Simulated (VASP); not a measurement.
Input of a VASP 6.6.1 run:

Contents of INCAR:

```
SYSTEM = SrCo2P2
PREC     = Accurate       ! precision mode
ENCUT    = 600            ! plane-wave cutoff, eV
EDIFF    = 1E-7           ! SCF threshold, eV
ISMEAR   = 0              ! smearing method
SIGMA    = 0.05           ! smearing width, eV
LREAL    = .FALSE.        ! projectors in reciprocal space
LASPH    = .TRUE.         ! aspherical terms in the spheres
NELM     = 100            ! most SCF steps
ALGO     = Normal         ! electronic algorithm
ISIF     = 3              ! what is computed and relaxed
LWAVE    = .FALSE.        ! write WAVECAR
LCHARG   = .FALSE.        ! write CHGCAR
GGA      = PS             ! functional
IBRION   = 2              ! ionic algorithm
NSW      = 80             ! ionic steps
EDIFFG   = -0.01          ! ionic threshold
PSTRESS  = 62.0
```

Contents of KPOINTS:

```
regular mesh
0
G
  12 12 12
  0 0 0
```

POSCAR

```
SrCo2P2
1.0
   -1.8100409833      1.8100409833      5.5250636895
    1.8100409833     -1.8100409833      5.5250636895
    1.8100409833      1.8100409833     -5.5250636895
Sr Co P
1 2 2
Direct
    0.0000000000      0.0000000000      0.0000000000
    0.7500000000      0.2500000000      0.5000000000
    0.2500000000      0.7500000000      0.5000000000
    0.3568864710      0.3568864710      0.0000000000
    0.6431135290      0.6431135290      0.0000000000
```

Potentials or basis: VASP PAW PBE potentials, release 64 (Sr_sv, Co, P).

The run is started by

```bash
$ cat potpaw_PBE.64/Sr_sv/POTCAR potpaw_PBE.64/Co/POTCAR potpaw_PBE.64/P/POTCAR > POTCAR
$ mpirun -np 1 vasp_std > vasp.out
```

(1) What does it give for the relaxed volume?

(2) Predict the relaxed cell.

Answers

(1) 14.95 Å³/atom.

(2) a = 6.207 Å, b = 6.207 Å, c = 6.207 Å, α = 145.92°, β = 145.92°, γ = 48.96°.

Caveat: the cell is relaxed towards a set pressure, so the run minimises the enthalpy, not the energy; the PAW data sets were made with another functional, which shifts forces and pressure a little; the run has no spin polarisation.

The PBEsol cell relaxation behind this (5 atoms in its input) took 48 min (wall time) on one MPI rank of Intel Xeon 6975P-C (Granite Rapids). The host was shared with other jobs.
